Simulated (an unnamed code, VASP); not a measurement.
## C in VASP and in the unnamed code

The input INCAR:

```
PREC = Accurate
ENCUT = 600
EDIFF = 1E-6
ISMEAR = 0
SIGMA = 0.15
LREAL = False
LASPH = True
NELM = 120
ALGO = Normal
ISIF = 2
LWAVE = False
LCHARG = False
GGA = PS
NBANDS = 16
GGA_COMPAT = False
```

File KPOINTS:

```
Automatic mesh
0
Gamma
  18 18 6
```

File POSCAR:

```
C
1.0
    1.2294745828     -2.1290849001      0.0000000000
    1.2294745828      2.1290849001      0.0000000000
    0.0000000000      0.0000000000      7.3778161753
C
4
Direct
    0.0247602486      0.6980481732      0.7498448864
    0.6418830574      0.6353085208      0.2501554438
    0.9752397514      0.3019518268      0.2501551136
    0.3581169426      0.3646914792      0.7498445562
```

Input for the unnamed code:

```yaml
crystal:
  lattice:
    - [1.2294745828, -2.1290849001, 0.0]
    - [1.2294745828, 2.1290849001, 0.0]
    - [0.0, 0.0, 7.3778161753]
  atoms:
    - { symbol: C, position: [0.0247602486, 0.6980481732, 0.7498448864] }
    - { symbol: C, position: [0.6418830574, 0.6353085208, 0.2501554438] }
    - { symbol: C, position: [0.9752397514, 0.3019518268, 0.2501551136] }
    - { symbol: C, position: [0.3581169426, 0.3646914792, 0.7498445562] }
basis:
  ecutwfc: 520.0
kpoints:
  mp_grid: { grid: [18, 18, 6] }
hamiltonian:
  xc: pbesol
  pseudopotentials: { kind: paw, paw: { folder: soft_1 } }
scf:
  occupations: { method: gaussian, width: 0.15 }
output:
  forces: true
  stress: true
  eigenvalues: true
```

Change from the starting cell: mode 1 frozen in at -0.341 Å and mode 5 at -0.341 Å (largest displacements).

Alike in both runs: task single point; functional PBEsol; k mesh 18 × 18 × 6; occupations gaussian, width 0.15 eV; no spin polarisation.

|  | VASP | unnamed code |
| --- | --- | --- |
| version | VASP 6.6.1 | unnamed code |
| potentials or method | VASP PAW PBE potentials, release 64 (C) | scalar-relativistic, plane waves, PAW |
| plane-wave cutoff (eV) | 600 | 520 |
| valence electrons in the cell | 16 | 16 |

|  | VASP | unnamed code | unnamed code less VASP |
| --- | --- | --- | --- |
| gap on the k mesh at the Fermi level (eV) | none | none | - |
| least direct gap on the mesh (eV) | 0.00 | 0.00 | 0.000 |
| pressure (GPa) | 0.3 | 0.0 | -0.29 |
| traceless stress, the component that is largest in VASP (GPa) | -0.47 | 0.10 | +0.571 |
| rms of the force components (eV/Å) | 0.005 | 0.005 | 0.0000 |

VASP's potentials were made for PBE, not for PBEsol, and the unnamed code warns of the same on its side. Atom by atom the forces differ by 0.000 eV/Å (rms over components). A gap of «none» marks a metal or a gap that the smearing closes. The functional is the same, so the differences come from potentials, cutoffs and numerics.

A gap of «none» marks a metal or a gap under the smearing width.

Cost of the runs:

|  | VASP | unnamed code |
| --- | --- | --- |
| wall time | not given | 7.5 s |
| run on | 1 core | 4 threads |
| processor | virtual AMD Turin | AMD EPYC 7R43 (Zen 3) |
| launch command | `mpirun -np 1 vasp_std > vasp.out` | `dft run input.yaml --threads 4 --pin off --max-ram 8192MiB --backend cpu --events-out ev --progress --plain --runs-dir out` |

Each time is that of a single run on a shared host, so it is rough. A time includes anything else that the run computed. The unnamed code was a development build. These times show the scale of the cost.
